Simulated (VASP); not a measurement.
A run of VASP 6.6.1 is set up as follows.

The input INCAR:

```
SYSTEM = Ge
ALGO = Normal ; DIPOL = 0.5 0.5 0.500
EDIFF = 1E-6 ; ENCUT = 410
GGA = CA ; GGA_COMPAT = .FALSE.
IDIPOL = 3 ; ISIF = 2
ISMEAR = 0 ; LASPH = .TRUE.
LCHARG = .FALSE. ; LDIPOL = .TRUE.
LREAL = .FALSE. ; LWAVE = .FALSE.
NBANDS = 21 ; NELM = 120
NELMDL = -8 ; PREC = Accurate
SIGMA = 0.1
```

Contents of KPOINTS:

```
k-points
0
G
  6 6 1
  0 0 0
```

Contents of POSCAR:

```
Ge
1.0
    4.0729350596      0.0000000000      0.0000000000
   -2.0364675298      3.5272652296      0.0000000000
    0.0000000000      0.0000000000     28.0000000000
Ge
2
Direct
    0.3333333333      0.6666666667      0.5085714286
    0.6666666667      0.3333333333      0.4914285714
```

Potentials or basis: VASP PAW LDA potentials, release 64 (Ge_d).

Launch:

```console
$ cat potpaw_LDA.64/Ge_d/POTCAR > POTCAR
$ mpirun -np 1 vasp_std > vasp.out
```

Task: Predict the largest force.

Result: 0.166 eV/Å.

Task: What does it give for the band gap on the k mesh?

Result: Zero (bands 14 and 15 overlap by 0.48 eV).

Forces on the atoms (eV/Å):
```
Ge   0.000  0.000  0.166
Ge   0.000  0.000 -0.166
```

Time and hardware: the LDA single point behind this (2 atoms in its input) took 71 s of wall time on one MPI rank of Intel Xeon 8481C. The host was shared, so the time is rough.
